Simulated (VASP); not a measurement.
The system is Nd2Y2Cl.

```xyz
5
Lattice="5.0090 0.0000 0.0000 -2.5045 4.3379 0.0000 0.0000 0.0000 6.2340" Properties=species:S:1:pos:R:3 pbc="T T T"
Nd    0.0000    2.8920    1.5193
Nd    2.5045    1.4460    1.5193
Y     0.0000    2.8920    5.4396
Y     2.5045    1.4460    5.4396
Cl    0.0000    0.0000    1.9980
```

The cell was generated, and may not be a known phase.

| Property | Result |
| --- | --- |
| Program | VASP 6.6.1 |
| Task | relaxation of cell and atoms |
| Functional | PBE |
| Potentials or basis | VASP PAW PBE potentials, release 64 (Nd_3, Y_sv, Cl), 4f in core |
| Cutoff | 500 eV |
| k mesh | 4 × 4 × 3 |
| Occupations | gaussian, width 0.2 eV |
| Spin | no spin polarisation |

At the start: pressure 21.0 GPa; volume 27.09 Å³/atom.

Q: How do energy, volume and symmetry change on relaxing?

A: Over 12 steps the energy falls by 860.1 meV/atom and the volume is 36.94 Å³/atom (+36.4 %); space group P6mm (No. 183, to 0.1 Å) before and after.

Step by step:
```csv
step,energy change (eV),largest force (eV/Å),pressure (GPa),volume (Å³)
1,0.0000,6.0150,20.98,135.46
2,-3.0532,0.1477,-2.44,216.45
3,-3.5340,0.4860,1.10,177.35
4,-3.5514,0.3203,0.25,183.19
5,-3.5511,0.3643,0.48,181.54
6,-3.8249,0.4553,-0.15,185.71
7,-4.0788,0.6380,-0.78,195.90
8,-4.1194,0.5690,-0.75,192.65
9,-4.1268,0.5869,-0.78,193.47
10,-4.2207,0.4039,-0.24,188.38
11,-4.2489,0.1941,0.51,182.96
12,-4.3005,0.0262,0.12,184.70
```

Final structure:
```xyz
5
Lattice="5.7570 0.0000 0.0000 -2.8785 4.9857 0.0000 0.0000 0.0000 6.4349" Properties=species:S:1:pos:R:3 pbc="T T T"
Nd    0.0000    3.3238    1.9535
Nd    2.8785    1.6619    1.9535
Y     0.0000    3.3238    5.2057
Y     2.8785    1.6619    5.2057
Cl    0.0000    0.0000    2.1101
```

Caveat: the k points lie up to 0.33 Å⁻¹ apart in the final cell, too coarse for converged energies and pressures of a metal; the volume moved by over 15 % at a fixed basis, so the end points are rough; the run has no spin polarisation.

Cost: the PBE cell relaxation behind this (5 atoms in its input) took 11 min on one MPI rank of Intel Xeon 6975P-C (Granite Rapids). Launch command: `mpirun -np 1 vasp_std > vasp.out`. The host was shared with other jobs.
